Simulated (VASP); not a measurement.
# NbAs (wurtzite type) (P6_3mc) in VASP: relaxation of cell and atoms with PBE

Aim: the relaxation of cell and atoms of NbAs (wurtzite type) with PBE.

Program: VASP 6.6.1. These are calculated values, not measurements. Logs are shortened: lines on timing, memory, paths and dates and some standing lists are left out, and cuts for length are marked.

### Step 1. The cell of the first run

The structure is hexagonal, space group P6_3mc (No. 186). Conventional cell: a = 3.797 Å, b = 3.797 Å, c = 6.189 Å, α = 90.00°, β = 90.00°, γ = 120.00°. Within 3.1 Å of Nb (site symmetry 3m) lie 4 As at 2.32 to 2.33 Å. Within 3.1 Å of As (site symmetry 3m) lie 4 Nb at 2.32 to 2.33 Å.

### Step 2. Relaxation of cell and atoms, PBE, target pressure 17 GPa, at which the enthalpy is minimised

File INCAR:

```
SYSTEM = NbAs
ALGO     = Normal         ! electronic algorithm
EDIFF    = 1E-7           ! SCF threshold, eV
EDIFFG   = -0.005         ! ionic threshold
ENCUT    = 600            ! plane-wave cutoff, eV
GGA      = PE             ! functional
IBRION   = 2              ! ionic algorithm
ISIF     = 3              ! what is computed and relaxed
ISMEAR   = -1             ! smearing method
LASPH    = .TRUE.         ! aspherical terms in the spheres
LCHARG   = .FALSE.        ! write CHGCAR
LREAL    = .FALSE.        ! projectors in reciprocal space
LWAVE    = .FALSE.        ! write WAVECAR
NELM     = 80             ! most SCF steps
NSW      = 60             ! ionic steps
PREC     = Accurate       ! precision mode
PSTRESS  = 170.0        
SIGMA    = 0.05           ! smearing width, eV
```

File KPOINTS:

```
k-points
0
G
  9 9 5
  0 0 0
```

File POSCAR:

```
NbAs
1.0
    3.7967255871      0.0000000000      0.0000000000
   -1.8983627936      3.2880608097      0.0000000000
    0.0000000000      0.0000000000      6.1886627070
Nb As
2 2
Direct
    0.3333333333      0.6666666667      0.0000000000
    0.6666666667      0.3333333333      0.5000000000
    0.3333333333      0.6666666667      0.3760000000
    0.6666666667      0.3333333333      0.8760000000
```

Potentials or basis: VASP PAW PBE potentials, release 64 (Nb_sv, As).

Run with:

```bash
cat potpaw_PBE.64/Nb_sv/POTCAR potpaw_PBE.64/As/POTCAR > POTCAR
mpirun -np 1 vasp_std > vasp.out
```

OUTCAR:

```text
SYSTEM = NbAs
   EDIFF = 1E-7
   EDIFFG = -0.005
   ENCUT = 600
   GGA = PE
   IBRION = 2
   ISIF = 3
   ISMEAR = -1
   LASPH = .TRUE.
   LREAL = .FALSE.
   NELM = 80
   NSW = 60
   PREC = Accurate
   PSTRESS = 170.0

 ion  position               nearest neighbor table
   1  0.333  0.667  0.000-   4 2.32   4 2.32   4 2.32   3 2.33
   2  0.667  0.333  0.500-   3 2.32   3 2.32   3 2.32   4 2.33
   3  0.333  0.667  0.376-   2 2.32   2 2.32   2 2.32   1 2.33
   4  0.667  0.333  0.876-   1 2.32   1 2.32   1 2.32   2 2.33

  LATTYP: Found a hexagonal cell.
 ALAT       =     3.7967255871
 C/A-ratio  =     1.6300000000

  Lattice vectors:

 A1 = (   3.7967255871,   0.0000000000,   0.0000000000)
 A2 = (  -1.8983627936,   3.2880608097,   0.0000000000)
 A3 = (   0.0000000000,   0.0000000000,   6.1886627070)

Analysis of symmetry for initial positions (statically):
=====================================================================
 Subroutine PRICEL returns:
 Original cell was already a primitive cell.

 Routine SETGRP: Setting up the symmetry group for a
 hexagonal supercell.

 Subroutine GETGRP returns: Found 12 space group operations
 (whereof  6 operations were pure point group operations)
 out of a pool of 24 trial point group operations.

The static configuration has the point symmetry C_3v.
 The point group associated with its full space group is C_6v.

Analysis of symmetry for dynamics (positions and initial velocities):
=====================================================================
 Subroutine PRICEL returns:
 Original cell was already a primitive cell.

 Routine SETGRP: Setting up the symmetry group for a
 hexagonal supercell.

 Subroutine GETGRP returns: Found 12 space group operations
 (whereof  6 operations were pure point group operations)
 out of a pool of 24 trial point group operations.

The dynamic configuration has the point symmetry C_3v.
 The point group associated with its full space group is C_6v.

 Subroutine INISYM returns: Found 12 space group operations
 (whereof  6 operations are pure point group operations),
 and found     1 'primitive' translations

----------------------------------------------------------------------------------------

                                     Primitive cell

  volume of cell :      77.2584

  direct lattice vectors                    reciprocal lattice vectors
     3.796725587  0.000000000  0.000000000     0.263384850  0.152065314  0.000000000
    -1.898362794  3.288060810  0.000000000     0.000000000  0.304130628  0.000000000
     0.000000000  0.000000000  6.188662707     0.000000000  0.000000000  0.161585798

  length of vectors
     3.796725587  3.796725587  6.188662707     0.304130628  0.304130628  0.161585798

  position of ions in fractional coordinates (direct lattice)
     0.333333333  0.666666667  0.000000000
     0.666666667  0.333333333  0.500000000
     0.333333333  0.666666667  0.376000000
     0.666666667  0.333333333  0.876000000

  ion indices of the primitive-cell ions
   primitive index   ion index
                 1           1
                 2           2
                 3           3
                 4           4

----------------------------------------------------------------------------------------

 KPOINTS: k-points

Automatic generation of k-mesh.
 Grid dimensions read from file:
 generate k-points for:    9    9    5

 Generating k-lattice:

  Cartesian coordinates                     Fractional coordinates (reciprocal lattice)
     0.029264983  0.016896146  0.000000000     0.111111111  0.000000000  0.000000000
     0.000000000  0.033792292  0.000000000     0.000000000  0.111111111  0.000000000
     0.000000000  0.000000000  0.032317160     0.000000000  0.000000000  0.200000000

  Length of vectors
     0.033792292  0.033792292  0.032317160

  Shift w.r.t. Gamma in fractional coordinates (k-lattice)
     0.000000000  0.000000000  0.000000000

 Subroutine IBZKPT returns following result:
 ===========================================

 Found     36 irreducible k-points:

 Following reciprocal coordinates:
            Coordinates               Weight
  0.000000  0.000000  0.000000      1.000000
  0.111111  0.000000  0.000000      6.000000
  0.222222  0.000000  0.000000      6.000000
  0.333333  0.000000  0.000000      6.000000
  0.444444  0.000000  0.000000      6.000000
  0.111111  0.111111  0.000000      6.000000
[... 16 lines left out ...]
  0.333333  0.222222  0.200000     24.000000
  0.333333  0.333333  0.200000      4.000000
 [... further k-points ...]
   k-points           NKPTS =     36   k-points in BZ     NKDIM =     36   number of bands    NBANDS=     22
   number of dos      NEDOS =    301   number of ions     NIONS =      4
   total plane-waves  NPLWV =  45000
   dimension x,y,z NGX =    30 NGY =   30 NGZ =   50
   dimension x,y,z NGXF=    60 NGYF=   60 NGZF=  100
   ions per type =               2   2
   NGX,Y,Z   is equivalent  to a cutoff of  13.14, 13.14, 13.43 a.u.
   NGXF,Y,Z  is equivalent  to a cutoff of  26.27, 26.27, 26.86 a.u.
 SYSTEM =  NbAs
   PREC   = accura    normal or accurate (medium, high low for compatibility)
   ISTART =      0    job   : 0-new  1-cont  2-samecut
   ICHARG =      2    charge: 1-file 2-atom 10-const
   ISPIN  =      1    spin polarized calculation?
   LNONCOLLINEAR =      F non collinear calculations
   LSORBIT =      F    spin-orbit coupling
   LASPH  =      T    aspherical Exc in radial PAW
   ENCUT  =  600.0 eV  44.10 Ry    6.64 a.u.   7.58  7.58 12.36*2*pi/ulx,y,z
   NELM   =     80;   NELMIN=  2; NELMDL= -5     # of ELM steps
   EDIFF  = 0.1E-06   stopping-criterion for ELM
   LREAL  =      F    real-space projection
   EDIFFG = -.5E-02   stopping-criterion for IOM
   NSW    =     60    number of steps for IOM
   IBRION =      2    ionic relax: 0-MD 1-quasi-New 2-CG
   NFREE  =      1    steps in history (QN), initial steepest desc. (CG)
   ISIF   =      3    stress and relaxation
   ISYM   =      2    0-nonsym 1-usesym 2-fastsym
   POTIM  = 0.5000    time-step for ionic-motion
   TEBEG  =    0.0;   TEEND  =   0.0 temperature during run
   PSTRESS=  170.0 pullay stress
   NELECT =      36.0000    total number of electrons
   NUPDOWN=      -1.0000    fix difference up-down
   EMIN   =  10.00;   EMAX   =-10.00  energy-range for DOS
   EFERMI =   0.00;   METHOD = LEGACY
   ISMEAR =    -1;   SIGMA  =   0.05  broadening in eV -4-tet -1-fermi 0-gaus
   EFERMI_NEDOS =   21; number of points for ismear=-14 and -15
   IALGO  =     38    algorithm
   IMIX   =      4    mixing-type and parameters
     AMIX     =   0.40;   BMIX     =  1.00
     AMIX_MAG =   1.60;   BMIX_MAG =  1.00
  volume/ion in A,a.u.               =      19.31       130.34
  Fermi-wavevector in a.u.,A,eV,Ry     =   1.269191  2.398424 21.916894  1.610846
  Thomas-Fermi vector in A             =   2.402246
   LORBIT       =      0    0 simple, 1 ext, 2 COOP (PROOUT), +10 PAW based schemes
   GGA     = PE    functional components
   LHFCALC =     F    Hartree Fock is set to
   AEXX    =    0.0000 exact exchange contribution
   IVDW    =     0    specifies the selected vdW correction
   LEPSILON=     F    determine dielectric tensor
   LRPA    =     F    only Hartree local field effects (RPA)
 conjugate gradient relaxation of ions
 non-spin polarized calculation
  energy-cutoff  :      600.00
  volume of cell :       77.26
 maximum number of plane-waves:      2605
   NGX = 15   NGY = 15   NGZ = 25

--------------------------------------- Ionic step        1  -------------------------------------------

 number of electron      36.0000000 magnetization

 Free energy of the ion-electron system (eV)
  ---------------------------------------------------
  ext. energy  EPLUGINS =         0.00000000
  ---------------------------------------------------
  free energy    TOTEN  =       -26.43381996 eV

  energy without entropy =      -26.40897405  energy(sigma->0) =      -26.42139701

------------------------ aborting loop because EDIFF is reached ----------------------------------------

  FORCE on cell =-STRESS in cart. coord.  units (eV):
  Direction    XX          YY          ZZ          XY          YZ          ZX
  --------------------------------------------------------------------------------------
  -------------------------------------------------------------------------------------
  Total       18.4416163     18.4416163     17.3879396     -0.0000000      0.0000000      0.0000000
  in kB      382.4403453    382.4403453    360.5893059     -0.0000000      0.0000000      0.0000000
  external PRESSURE =     205.1566655 kB  Pullay stress =     170.0000000 kB
[... 1320 lines left out ...]
     21      10.5900      0.00000
     22      12.4664      0.00000

 [... further k-points ...]

[... ionic steps 4 to 43 ...]

--------------------------------------- Ionic step       44  -------------------------------------------

 number of electron      35.9999990 magnetization

------------------------ aborting loop because EDIFF is reached ----------------------------------------

  FORCE on cell =-STRESS in cart. coord.  units (eV):
  Direction    XX          YY          ZZ          XY          YZ          ZX
  --------------------------------------------------------------------------------------
  -------------------------------------------------------------------------------------
  Total        7.0991782      7.0991782      7.1442696     -0.0000000     -0.0000000     -0.0000000
  in kB      169.6274792    169.6274795    170.7048901     -0.0000001     -0.0000000     -0.0000000
  external PRESSURE =      -0.0133837 kB  Pullay stress =     170.0000000 kB
[... 65 lines left out ...]
  enthalpy is  TOTEN    =       -21.8426137926 eV   P V=        7.1158213588

--------------------------------------- Ionic step       46  -------------------------------------------

 number of electron      35.9999990 magnetization

 Free energy of the ion-electron system (eV)
  ---------------------------------------------------
  ext. energy  EPLUGINS =         0.00000000
  ---------------------------------------------------
  free energy    TOTEN  =       -28.95661261 eV

  energy without entropy =      -28.91665598  energy(sigma->0) =      -28.93663429

 E-fermi :  10.2604     XC(G=0): -12.0528

 val. band max:       10.2500309734   @ k =   0.3333   0.1111   0.2000
 cond. band min:      10.2638948747   @ k =   0.4444   0.0000   0.4000
 fundamental gap:      0.0138639013
 Fermi energy:        10.2603697845

 k-point     1 :       0.0000    0.0000    0.0000
  band No.  band energies     occupation
      1     -44.5007      2.00000
      2     -44.5006      2.00000
      3     -20.8331      2.00000
      4     -20.8043      2.00000
      5     -19.9293      2.00000
      6     -19.9293      2.00000
[... 622 lines left out ...]
  FREE ENERGIE OF THE ION-ELECTRON SYSTEM (eV)
  ---------------------------------------------------
  free  energy   TOTEN  =       -28.9566126092 eV

  energy  without entropy=      -28.9166559765  energy(sigma->0) =      -28.93663429

  enthalpy is  TOTEN    =       -21.8426193656 eV   P V=        7.1139932436

 reached required accuracy - stopping structural energy minimisation
```

Run time: 30 min. Hardware: 1 thread of Intel Xeon Platinum 8488C (Sapphire Rapids), shared host; peak memory 0.25 GiB.

Results:

| Quantity | Value |
| --- | --- |
| Free energy | -28.9566 eV |
| Relaxed volume | 16.76 Å³/atom |
| Relaxed cell | a = 2.904 Å, b = 2.904 Å, c = 9.179 Å, α = 90.00°, β = 90.00°, γ = 120.00° |
| Space group after relaxing (to 0.1 Å) | P6_3mc (No. 186) |
| Energy change on relaxing (the run minimises the enthalpy) | -630.7 meV/atom |
| Ionic steps | 46 |
| Pressure after relaxing | 17.0 GPa |
| Band gap on the k mesh | zero (bands 18 and 19 overlap by 1.13 eV) |

Forces on the atoms (eV/Å):
```
Nb   0.000  0.000  0.003
Nb   0.000  0.000  0.003
As   0.000  0.000 -0.003
As   0.000  0.000 -0.003
```

Step by step:
```tsv
step	energy change (eV)	largest force (eV/Å)	pressure (GPa)	volume (Å³)
1	0.0000	0.3412	37.52	77.26
3	-1.5283	0.0174	15.69	86.78
5	-1.4414	0.0345	17.21	85.93
7	-1.4658	0.6705	16.82	86.11
9	-1.4676	0.7006	16.80	86.12
11	-1.4762	0.8348	16.70	86.16
13	-1.5174	1.3431	16.26	86.31
15	-1.7559	2.6656	14.08	86.52
17	-2.5118	1.7369	1.51	81.80
19	-2.5204	2.3294	3.82	83.42
21	-2.5310	2.1867	2.96	83.45
23	-2.5363	2.0655	2.29	83.47
25	-2.5409	2.0569	2.37	83.32
27	-2.5605	2.0175	2.73	82.68
29	-2.6155	1.8289	4.35	80.13
31	-2.5744	1.4200	14.76	70.29
33	-2.4047	0.9237	21.06	66.91
35	-2.2782	0.6287	24.23	65.56
37	-2.3483	0.2797	21.39	65.65
39	-2.5383	0.0487	16.59	67.20
41	-2.5285	0.0274	16.87	67.10
43	-2.5228	0.0104	17.03	67.05
45	-2.5246	0.0053	16.95	67.06
46	-2.5228	0.0027	16.99	67.05
```

Final structure:
```cif
data_structure
_symmetry_space_group_name_H-M 'P 1'
_symmetry_Int_Tables_number 1
_cell_length_a 2.9042
_cell_length_b 2.9042
_cell_length_c 9.1789
_cell_angle_alpha 90.000
_cell_angle_beta 90.000
_cell_angle_gamma 120.000
_cell_volume 67.05
loop_
_atom_site_label
_atom_site_type_symbol
_atom_site_fract_x
_atom_site_fract_y
_atom_site_fract_z
_atom_site_occupancy
Nb1 Nb 0.33333 0.66667 0.04973 1
Nb2 Nb 0.66667 0.33333 0.54973 1
As1 As 0.33333 0.66667 0.32627 1
As2 As 0.66667 0.33333 0.82627 1
```

Levels at points of the mesh, in eV from the Fermi level:
```tsv
k point	band 15	band 16	band 17	band 18	band 19	band 20	band 21	band 22
(0.00, 0.00, 0.00)	0.09	0.09	0.13	0.13	2.08	2.08	2.63	2.63
```

Caveat: the cell is relaxed towards a set pressure, so the run minimises the enthalpy, not the energy; a cell axis changed by over 15 % at a fixed basis, so the end point is rough.
